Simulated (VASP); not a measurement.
# SiO2 (P1) in VASP: a series of runs, part 2 of 2

VASP 6.6.1.

## (3) Single point, r2SCAN (atom 1 (Si) moved by (-0.225, -0.450) A along x and z)

POSCAR

```
SiO2
1.0
    4.1854060762      0.0000000000      0.0000000000
    0.0000000000      4.1854060762      0.0000000000
    0.0000000000      0.0000000000      2.6687449733
Si O
2 4
Direct
    0.4462417754      0.5000000000      0.3313814154
    0.0000000000      0.0000000000      0.0000000000
    0.6938852014      0.6938852014      0.0000000000
    0.1938852014      0.8061147986      0.5000000000
    0.3061147986      0.3061147986      0.0000000000
    0.8061147986      0.1938852014      0.5000000000
```

INCAR.step1

```
SYSTEM = SiO2
  ALGO = Normal
  EDIFF = 1E-5
  ENCUT = 660
  GGA = PE
  GGA_COMPAT = .FALSE.
  ISMEAR = 0
  LASPH = .TRUE.
  LCHARG = .FALSE.
  LREAL = .FALSE.
  LWAVE = .TRUE.
  NBANDS = 25
  NELM = 120
  PREC = Accurate
  SIGMA = 0.05
```

INCAR.step2

```
SYSTEM = SiO2
  ALGO = Normal
  EDIFF = 1E-6
  ENCUT = 660
  GGA_COMPAT = .FALSE.
  ISIF = 2
  ISMEAR = 0
  ISTART = 1
  LASPH = .TRUE.
  LCHARG = .FALSE.
  LMIXTAU = .TRUE.
  LREAL = .FALSE.
  LWAVE = .FALSE.
  METAGGA = R2SCAN
  NBANDS = 25
  NELM = 120
  PREC = Accurate
  SIGMA = 0.05
```

KPOINTS

```
k-points
0
G
  6 6 8
  0 0 0
```

Potentials or basis: VASP PAW PBE potentials, release 64 (Si, O).

On the command line:

```bash
$ cat potpaw_PBE.64/Si/POTCAR potpaw_PBE.64/O/POTCAR > POTCAR
$ cp INCAR.step1 INCAR
$ mpirun -np 1 vasp_std > vasp.out
$ cp INCAR.step2 INCAR
$ mpirun -np 1 vasp_std > vasp.out
```

OUTCAR:

```text
SYSTEM = SiO2
   EDIFF = 1E-6
   ENCUT = 660
   ISIF = 2
   ISMEAR = 0
   ISTART = 1
   LASPH = .TRUE.
   LREAL = .FALSE.
   METAGGA = R2SCAN
   NELM = 120
   PREC = Accurate

 ion  position               nearest neighbor table
   1  0.446  0.500  0.331-   5 1.34   3 1.59   4 1.72   6 2.03   5 2.05   3 2.22   2 2.94   2 2.94

   2  0.000  0.000  0.000-   4 1.76   6 1.76   4 1.76   6 1.76   5 1.81   3 1.81   1 2.94   1 2.94

   3  0.694  0.694  0.000-   1 1.59   2 1.81   1 2.22
   4  0.194  0.806  0.500-   1 1.72   2 1.76   2 1.76
   5  0.306  0.306  0.000-   1 1.34   2 1.81   1 2.05
   6  0.806  0.194  0.500-   2 1.76   2 1.76   1 2.03

  LATTYP: Found a simple tetragonal cell.
 ALAT       =     4.1854060762
 C/A-ratio  =     0.6376310744

  Lattice vectors:

 A1 = (   4.1854060762,   0.0000000000,   0.0000000000)
 A2 = (   0.0000000000,   4.1854060762,   0.0000000000)
 A3 = (   0.0000000000,   0.0000000000,   2.6687449733)

Analysis of symmetry for initial positions (statically):
=====================================================================
 Subroutine PRICEL returns:
 Original cell was already a primitive cell.

 Routine SETGRP: Setting up the symmetry group for a
 simple tetragonal supercell.

 Subroutine GETGRP returns: Found  1 space group operations
 (whereof  1 operations were pure point group operations)
 out of a pool of 16 trial point group operations.

The static configuration has the point symmetry C_1 .

Analysis of symmetry for dynamics (positions and initial velocities):
=====================================================================
 Subroutine PRICEL returns:
 Original cell was already a primitive cell.

 Routine SETGRP: Setting up the symmetry group for a
 simple tetragonal supercell.

 Subroutine GETGRP returns: Found  1 space group operations
 (whereof  1 operations were pure point group operations)
 out of a pool of 16 trial point group operations.

The dynamic configuration has the point symmetry C_1 .

 Subroutine INISYM returns: Found  1 space group operations
 (whereof  1 operations are pure point group operations),
 and found     1 'primitive' translations

----------------------------------------------------------------------------------------

                                     Primitive cell

  volume of cell :      46.7501

  direct lattice vectors                    reciprocal lattice vectors
     4.185406076  0.000000000  0.000000000     0.238925443  0.000000000  0.000000000
     0.000000000  4.185406076  0.000000000     0.000000000  0.238925443  0.000000000
     0.000000000  0.000000000  2.668744973     0.000000000  0.000000000  0.374707966

  length of vectors
     4.185406076  4.185406076  2.668744973     0.238925443  0.238925443  0.374707966

  position of ions in fractional coordinates (direct lattice)
     0.446241775  0.500000000  0.331381415
     0.000000000  0.000000000  0.000000000
     0.693885201  0.693885201  0.000000000
     0.193885201  0.806114799  0.500000000
     0.306114799  0.306114799  0.000000000
     0.806114799  0.193885201  0.500000000

  ion indices of the primitive-cell ions
   primitive index   ion index
                 1           1
                 2           2
[... 32 lines left out ...]
            Coordinates               Weight
  0.000000  0.000000  0.000000      1.000000
  0.166667  0.000000  0.000000      2.000000
  0.000000  0.166667  0.000000      2.000000
  0.333333  0.000000  0.000000      2.000000
  0.000000  0.333333  0.000000      2.000000
  0.500000  0.000000  0.000000      1.000000
[... 16 lines left out ...]
  0.000000  0.166667  0.125000      2.000000
 -0.166667  0.000000  0.125000      2.000000
 [... further k-points ...]
   k-points           NKPTS =    148   k-points in BZ     NKDIM =    148   number of bands    NBANDS=     25
   number of dos      NEDOS =    301   number of ions     NIONS =      6
   total plane-waves  NPLWV =  31104
   dimension x,y,z NGX =    36 NGY =   36 NGZ =   24
   dimension x,y,z NGXF=    72 NGYF=   72 NGZF=   48
   ions per type =               2   4
   NGX,Y,Z   is equivalent  to a cutoff of  14.30, 14.30, 14.95 a.u.
   NGXF,Y,Z  is equivalent  to a cutoff of  28.60, 28.60, 29.90 a.u.
 SYSTEM =  SiO2
   PREC   = accura    normal or accurate (medium, high low for compatibility)
   ISTART =      1    job   : 0-new  1-cont  2-samecut
   ICHARG =      0    charge: 1-file 2-atom 10-const
   ISPIN  =      1    spin polarized calculation?
   LNONCOLLINEAR =      F non collinear calculations
   LSORBIT =      F    spin-orbit coupling
   LASPH  =      T    aspherical Exc in radial PAW
   ENCUT  =  660.0 eV  48.51 Ry    6.96 a.u.   8.77  8.77  5.59*2*pi/ulx,y,z
   NELM   =    120;   NELMIN=  2; NELMDL=  0     # of ELM steps
   EDIFF  = 0.1E-05   stopping-criterion for ELM
   LREAL  =      F    real-space projection
   EDIFFG = 0.1E-04   stopping-criterion for IOM
   NSW    =      0    number of steps for IOM
   IBRION =     -1    ionic relax: 0-MD 1-quasi-New 2-CG
   NFREE  =      0    steps in history (QN), initial steepest desc. (CG)
   ISIF   =      2    stress and relaxation
   ISYM   =      2    0-nonsym 1-usesym 2-fastsym
   POTIM  = 0.5000    time-step for ionic-motion
   TEBEG  =    0.0;   TEEND  =   0.0 temperature during run
   PSTRESS=    0.0 pullay stress
   NELECT =      32.0000    total number of electrons
   NUPDOWN=      -1.0000    fix difference up-down
   EMIN   =  10.00;   EMAX   =-10.00  energy-range for DOS
   EFERMI =   0.00;   METHOD = LEGACY
   ISMEAR =     0;   SIGMA  =   0.05  broadening in eV -4-tet -1-fermi 0-gaus
   EFERMI_NEDOS =   21; number of points for ismear=-14 and -15
   IALGO  =     38    algorithm
   IMIX   =      4    mixing-type and parameters
     AMIX     =   0.40;   BMIX     =  1.00
     AMIX_MAG =   1.60;   BMIX_MAG =  1.00
  volume/ion in A,a.u.               =       7.79        52.58
  Fermi-wavevector in a.u.,A,eV,Ry     =   1.442771  2.726442 28.321726  2.081588
  Thomas-Fermi vector in A             =   2.561254
   LORBIT       =      0    0 simple, 1 ext, 2 COOP (PROOUT), +10 PAW based schemes
   METAGGA = R2SCAN    functional components
   LHFCALC =     F    Hartree Fock is set to
   AEXX    =    0.0000 exact exchange contribution
   IVDW    =     0    specifies the selected vdW correction
   LEPSILON=     F    determine dielectric tensor
   LRPA    =     F    only Hartree local field effects (RPA)
 non-spin polarized calculation
 Gauss-broadening in eV      SIGMA  =   0.05
  energy-cutoff  :      660.00
  volume of cell :       46.75
 maximum number of plane-waves:      1835
   NGX = 17   NGY = 17   NGZ = 11

 number of electron      32.0000002 magnetization

 Free energy of the ion-electron system (eV)
  ---------------------------------------------------
  ext. energy  EPLUGINS =         0.00000000
  ---------------------------------------------------
  free energy    TOTEN  =       -54.67497256 eV

  energy without entropy =      -54.67497256  energy(sigma->0) =      -54.67497256

 E-fermi :   8.3225     XC(G=0): -12.8139

 val. band max:        8.1092864338   @ k =   0.0000   0.0000   0.0000
 cond. band min:      13.0727400662   @ k =   0.0000   0.0000   0.0000
 fundamental gap:      4.9634536324
 Fermi energy:         8.3224520437

 k-point     1 :       0.0000    0.0000    0.0000
  band No.  band energies     occupation
      1     -16.4663      2.00000
      2     -13.6381      2.00000
      3     -12.0445      2.00000
      4     -11.2223      2.00000
      5      -3.3440      2.00000
      6       0.1449      2.00000
[... 661 lines left out ...]
     24      22.9310      0.00000
     25      23.6399      0.00000

 [... further k-points ...]

------------------------ aborting loop because EDIFF is reached ----------------------------------------

  FORCE on cell =-STRESS in cart. coord.  units (eV):
  Direction    XX          YY          ZZ          XY          YZ          ZX
  --------------------------------------------------------------------------------------
  -------------------------------------------------------------------------------------
  Total        6.5347937     12.2360341     13.5003632      7.7758168      9.9810967      6.9057414
  in kB      223.9547051    419.3426009    462.6725782    266.4859557    342.0633688    236.6674981
  external PRESSURE =     368.6566281 kB  Pullay stress =       0.0000000 kB

 VOLUME and BASIS-vectors are now :
 -----------------------------------------------------------------------------
  energy-cutoff  :      660.00
  volume of cell :       46.75
      direct lattice vectors                 reciprocal lattice vectors
     4.185406076  0.000000000  0.000000000     0.238925443  0.000000000  0.000000000
     0.000000000  4.185406076  0.000000000     0.000000000  0.238925443  0.000000000
     0.000000000  0.000000000  2.668744973     0.000000000  0.000000000  0.374707966

 POSITION                                       TOTAL-FORCE (eV/Angst)
 -----------------------------------------------------------------------------------
      1.86770      2.09270      0.88437        11.811378     11.559817     16.675470
      0.00000      0.00000      0.00000        -3.488012      0.077043     -0.060548
      2.90419      2.90419      0.00000         1.025606      1.290891     -1.625028
      0.81149      3.37392      1.33437         0.131702     -0.268523     -0.745654
      1.28121      1.28121      0.00000        -9.896137    -12.469391    -13.733476
      3.37392      0.81149      1.33437         0.415463     -0.189838     -0.510764
 -----------------------------------------------------------------------------------
    total drift:                                0.000147      0.000085      0.000475

  FREE ENERGIE OF THE ION-ELECTRON SYSTEM (eV)
  ---------------------------------------------------
  free  energy   TOTEN  =       -54.6749725630 eV

  energy  without entropy=      -54.6749725630  energy(sigma->0) =      -54.67497256
```

Run time: 14 min. Hardware: 1 thread of Oxide Virtual Turin-like, shared host; peak memory 0.27 GiB.

Results:

```
Free energy            : -54.6750 eV
Pressure               : 36.9 GPa
Largest force          : 23.478 eV/Å
Band gap on the k mesh : 4.96 eV
```

Forces in eV/Å, atoms in the order of the input:
```
Si   11.811  11.560  16.675
Si   -3.488   0.077  -0.061
O     1.026   1.291  -1.625
O     0.132  -0.269  -0.746
O    -9.896 -12.469 -13.733
O     0.415  -0.190  -0.511
```

Caveat: the cell differs from its parent crystal (atom 1 (Si) moved by (-0.225, -0.450) A along x and z); the stress differs along the axes, from 22 to 46 GPa; the PAW data sets were made with another functional, which shifts forces and pressure a little. A k mesh can miss the band edges.

## (4) Single point, r2SCAN (atom 1 (Si) moved by (-0.225, -0.225) A along x and z)

POSCAR: that of step 3 with these lines changed.

```diff
@@ -8,3 +8,3 @@
 Direct
-    0.4462417754      0.5000000000      0.3313814154
+    0.4462417754      0.5000000000      0.4156907077
     0.0000000000      0.0000000000      0.0000000000
```

INCAR.step1

```
SYSTEM = SiO2
  PREC = Accurate
  ENCUT = 660
  ISMEAR = 0
  SIGMA = 0.05
  LREAL = .FALSE.
  LASPH = .TRUE.
  NELM = 120
  NBANDS = 25
  GGA = PE
  ALGO = Normal
  EDIFF = 1E-5
  LWAVE = .TRUE.
  LCHARG = .FALSE.
  GGA_COMPAT = .FALSE.
```

INCAR.step2

```
SYSTEM = SiO2
  PREC = Accurate
  ENCUT = 660
  EDIFF = 1E-6
  ISMEAR = 0
  SIGMA = 0.05
  LREAL = .FALSE.
  LASPH = .TRUE.
  NELM = 120
  ALGO = Normal
  ISIF = 2
  LWAVE = .FALSE.
  LCHARG = .FALSE.
  METAGGA = R2SCAN
  LMIXTAU = .TRUE.
  NBANDS = 25
  ISTART = 1
  GGA_COMPAT = .FALSE.
```

KPOINTS

```
regular mesh
0
G
  6 6 8
  0 0 0
```

Potentials or basis: VASP PAW PBE potentials, release 64 (Si, O).

On the command line:

```bash
$ cat potpaw_PBE.64/Si/POTCAR potpaw_PBE.64/O/POTCAR > POTCAR
$ cp INCAR.step1 INCAR
$ mpirun -np 1 vasp_std > vasp.out
$ cp INCAR.step2 INCAR
$ mpirun -np 1 vasp_std > vasp.out
```

OUTCAR:

```text
SYSTEM = SiO2
   PREC = Accurate
   ENCUT = 660
   EDIFF = 1E-6
   ISMEAR = 0
   LREAL = .FALSE.
   LASPH = .TRUE.
   NELM = 120
   ISIF = 2
   METAGGA = R2SCAN
   ISTART = 1

 ion  position               nearest neighbor table
   1  0.446  0.500  0.416-   5 1.49   4 1.68   3 1.72   5 1.85   6 1.99   3 2.04   2 3.02   2 3.02

   2  0.000  0.000  0.000-   4 1.76   6 1.76   4 1.76   6 1.76   5 1.81   3 1.81   1 3.02   1 3.02

   3  0.694  0.694  0.000-   1 1.72   2 1.81   1 2.04
   4  0.194  0.806  0.500-   1 1.68   2 1.76   2 1.76
   5  0.306  0.306  0.000-   1 1.49   2 1.81   1 1.85
   6  0.806  0.194  0.500-   2 1.76   2 1.76   1 1.99

  LATTYP: Found a simple tetragonal cell.
 ALAT       =     4.1854060762
 C/A-ratio  =     0.6376310744

  Lattice vectors:

 A1 = (   4.1854060762,   0.0000000000,   0.0000000000)
 A2 = (   0.0000000000,   4.1854060762,   0.0000000000)
 A3 = (   0.0000000000,   0.0000000000,   2.6687449733)

Analysis of symmetry for initial positions (statically):
=====================================================================
 Subroutine PRICEL returns:
[... 183 lines left out ...]
 fundamental gap:      5.5451890982
 Fermi energy:         8.5150772515

 k-point     1 :       0.0000    0.0000    0.0000
  band No.  band energies     occupation
      1     -16.2581      2.00000
      2     -13.3740      2.00000
      3     -11.9662      2.00000
      4     -10.9418      2.00000
      5      -3.4162      2.00000
      6       0.4328      2.00000
[... 661 lines left out ...]
     24      22.8975      0.00000
     25      23.7137      0.00000

 [... further k-points ...]

------------------------ aborting loop because EDIFF is reached ----------------------------------------

  FORCE on cell =-STRESS in cart. coord.  units (eV):
  Direction    XX          YY          ZZ          XY          YZ          ZX
  --------------------------------------------------------------------------------------
  -------------------------------------------------------------------------------------
  Total        1.2674452      4.6651790      5.4518200      0.6926441      4.3242763      2.9037488
  in kB       43.4367664    159.8809123    186.8399829     23.7376904    148.1977963     99.5147248
  external PRESSURE =     130.0525539 kB  Pullay stress =       0.0000000 kB

 VOLUME and BASIS-vectors are now :
 -----------------------------------------------------------------------------
  energy-cutoff  :      660.00
  volume of cell :       46.75
      direct lattice vectors                 reciprocal lattice vectors
     4.185406076  0.000000000  0.000000000     0.238925443  0.000000000  0.000000000
     0.000000000  4.185406076  0.000000000     0.000000000  0.238925443  0.000000000
     0.000000000  0.000000000  2.668744973     0.000000000  0.000000000  0.374707966

 POSITION                                       TOTAL-FORCE (eV/Angst)
 -----------------------------------------------------------------------------------
      1.86770      2.09270      1.10937         7.976802      3.850307      6.936721
      0.00000      0.00000      0.00000        -3.479390      0.004371     -0.006204
      2.90419      2.90419      0.00000        -0.857344     -0.207367     -0.641745
      0.81149      3.37392      1.33437        -0.443384      0.436458     -0.264615
      1.28121      1.28121      0.00000        -3.614979     -3.901400     -5.777990
      3.37392      0.81149      1.33437         0.418295     -0.182369     -0.246168
 -----------------------------------------------------------------------------------
    total drift:                                0.000200      0.000108      0.000108

  FREE ENERGIE OF THE ION-ELECTRON SYSTEM (eV)
  ---------------------------------------------------
  free  energy   TOTEN  =       -57.2667991899 eV

  energy  without entropy=      -57.2667991899  energy(sigma->0) =      -57.26679919
```

OUTCAR.step1:

```text
SYSTEM = SiO2
   PREC = Accurate
   ENCUT = 660
   ISMEAR = 0
   LREAL = .FALSE.
   LASPH = .TRUE.
   NELM = 120
[... 910 lines left out ...]
      0.81149      3.37392      1.33437        -0.419352      0.454492     -0.206733
      1.28121      1.28121      0.00000        -3.625510     -4.044232     -5.867818
      3.37392      0.81149      1.33437         0.284505     -0.043859     -0.217625
 -----------------------------------------------------------------------------------
    total drift:                                0.000534     -0.000335      0.000704

  FREE ENERGIE OF THE ION-ELECTRON SYSTEM (eV)
  ---------------------------------------------------
  free  energy   TOTEN  =       -44.7552879870 eV

  energy  without entropy=      -44.7552879870  energy(sigma->0) =      -44.75528799
```

It took 15 min on 1 thread of Oxide Virtual Turin-like, shared host; peak memory 0.27 GiB.

Results:

```
Free energy            : -57.2668 eV
Pressure               : 13.0 GPa
Largest force          : 11.250 eV/Å
Band gap on the k mesh : 5.55 eV
```

Forces in eV/Å, atoms in the order of the input:
```
Si   7.977  3.850  6.937
Si  -3.479  0.004 -0.006
O   -0.857 -0.207 -0.642
O   -0.443  0.436 -0.265
O   -3.615 -3.901 -5.778
O    0.418 -0.182 -0.246
```

Stress tensor (GPa, compression positive):
```
 4.34  2.37  9.95
 2.37 15.99 14.82
 9.95 14.82 18.68
```

Levels at points of the mesh, in eV from the valence-band top:
```tsv
k point	band 13	band 14	band 15	band 16	band 17	band 18	band 19	band 20
(0.00, 0.00, 0.00)	-2.05	-1.73	-1.29	0.00	5.55	6.38	8.73	9.16
(0.50, 0.00, 0.00)	-3.58	-2.88	-1.68	-0.56	7.04	7.88	9.44	9.59
(0.00, 0.50, 0.00)	-3.04	-1.85	-1.67	-1.27	7.09	7.84	9.25	9.64
(0.50, 0.50, 0.00)	-3.33	-2.37	-2.10	-2.02	6.87	7.64	10.36	10.54
(0.00, 0.00, 0.50)	-4.52	-4.21	-2.59	-2.35	8.76	9.40	12.08	12.51
(0.50, 0.00, 0.50)	-3.18	-2.59	-2.07	-1.78	8.38	9.12	10.19	10.64
(0.00, 0.50, 0.50)	-3.70	-3.44	-1.56	-1.50	8.45	9.08	10.01	10.67
(0.50, 0.50, 0.50)	-3.42	-2.67	-1.46	-1.24	7.05	7.51	10.78	11.29
```

Caveat: the cell differs from its parent crystal (atom 1 (Si) moved by (-0.225, -0.225) A along x and z); the stress differs along the axes, from 4 to 19 GPa; the PAW data sets were made with another functional, which shifts forces and pressure a little.

## (5) Summary

```tsv
cell	gap on the mesh (eV)	pressure (GPa)	largest force (eV/Å)
as given, atomic positions A	4.33	28.0	17.43
as given, atomic positions B	4.96	36.9	23.48
as given, atomic positions C	5.55	13.0	11.25
```

Alike in all rows: task single point; level r2SCAN; potentials or basis VASP PAW PBE potentials, release 64 (Si, O); no spin polarisation; k mesh 6 × 6 × 8; cutoff (eV) 660; smearing gaussian 0.05 eV.

Caveats: the PAW data sets were made with another functional, which shifts forces and pressure a little; the stress differs along the axes, from -1 to 45 GPa (at least some runs); the stress differs along the axes, from 22 to 46 GPa (at least some runs); the stress differs along the axes, from 4 to 19 GPa (at least some runs).

Absolute energies hang on the potentials; compare differences alone.
